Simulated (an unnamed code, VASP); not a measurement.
# As: VASP beside the unnamed code

```
CELL_PARAMETERS angstrom
1.88080 1.08588 3.51406
-1.88080 1.08588 3.51406
0.00000 -2.17176 3.51406
ATOMIC_POSITIONS crystal
As 0.77400 0.77400 0.77400
As 0.22600 0.22600 0.22600
```

Alike in both runs: task relaxation of cell and atoms; functional revPBE; k mesh 10 × 10 × 10; occupations fermi-dirac, width 0.1 eV; no spin polarisation.

```csv
,VASP,unnamed code
version,VASP 6.6.1,unnamed code
potentials or method,"VASP PAW PBE potentials, release 64 (As), cutoff 600 eV","plane waves (420 eV) with PAW, scalar-relativistic"
valence electrons in the cell,10,30
```

```csv
,VASP,unnamed code,unnamed code less VASP
relaxed volume (Å³/atom),36.81,40.41,+3.598
relaxed cell length with the largest relative difference (Å),6.750,7.368,+0.6180
```

VASP's potentials were made for PBE, not for revPBE. One of these differences is far larger than is usual between the two programs; its cause wasn't traced. VASP's potentials hold 10 valence electrons a cell and the unnamed code's 30, so a difference there can come from the potentials and not from the codes.

Noted on VASP's run: the volume moved by over 15 %.
